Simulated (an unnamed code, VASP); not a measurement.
## Ge: VASP beside the unnamed code

The input INCAR:

```
PREC = Accurate
ENCUT = 520
EDIFF = 1E-6
ISMEAR = 0
SIGMA = 0.1
LREAL = F
LASPH = T
NELM = 100
ALGO = Normal
ISIF = 2
LWAVE = F
LCHARG = F
LDIPOL = T
IDIPOL = 3
DIPOL = 0.5 0.5 0.500
NBANDS = 21
```

File KPOINTS:

```
Automatic mesh
0
Gamma
  12 12 1
```

The input POSCAR:

```
Ge
1.0
    4.0850000000      0.0000000000      0.0000000000
   -2.0425000000      3.5377137745      0.0000000000
    0.0000000000      0.0000000000     28.0000000000
Ge
2
Direct
    0.3333333333      0.6666666667      0.5051071429
    0.6666666667      0.3333333333      0.4948928571
```

Input for the unnamed code:

```yaml
crystal:
  lattice:
    - [4.085, 0.0, 0.0]
    - [-2.0425, 3.5377137745, 0.0]
    - [0.0, 0.0, 28.0]
  atoms:
    - { symbol: Ge, position: [0.3333333333, 0.6666666667, 0.5051071429] }
    - { symbol: Ge, position: [0.6666666667, 0.3333333333, 0.4948928571] }
  periodic: [true, true, false]
basis:
  ecutwfc: 420
kpoints:
  mp_grid: { grid: [12, 12, 1] }
hamiltonian:
  xc: lda
  pseudopotentials: { kind: paw, paw: { folder: soft_1 } }
scf:
  occupations: { method: gaussian, width: 0.1 }
output:
  forces: true
  stress: true
  eigenvalues: true
```

Alike in both runs: task single point; functional LDA; k mesh 12 × 12 × 1; occupations gaussian, width 0.1 eV; no spin polarisation.

|  | VASP | unnamed code |
| --- | --- | --- |
| version | VASP 6.6.1 | unnamed code |
| potentials or method | VASP PAW LDA potentials, release 64 (Ge_d), cutoff 520 eV | scalar-relativistic, plane waves, PAW |
| valence electrons in the cell | 28 | 28 |

|  | VASP | unnamed code | unnamed code less VASP |
| --- | --- | --- | --- |
| gap on the k mesh at the Fermi level (eV) | none | none | - |
| rms of the force components (eV/Å) | 0.253 | 0.256 | +0.0032 |

LDA's correlation is that of Perdew and Zunger in VASP and of Perdew and Wang (1992) in the unnamed code. Atom by atom the forces differ by 0.003 eV/Å (rms over components). A gap of «none» marks a metal or a gap that the smearing closes.

How long it took:

|  | VASP | unnamed code |
| --- | --- | --- |
| wall time | not given | 5.9 s |
| run on | 1 core | 1 thread |
| processor | AMD EPYC 7R43 (Zen 3) | Arm Neoverse V2 |
| launch command | `mpirun -np 1 vasp_std > vasp.out` | `dft run input.yaml --threads 1 --pin off --max-ram 3072MiB --backend cpu --events-out ev --progress --plain --runs-dir out` |

Each run was timed once on a shared host, so it is rough. A run may also have computed things that aren't shown. The unnamed code was a development build.
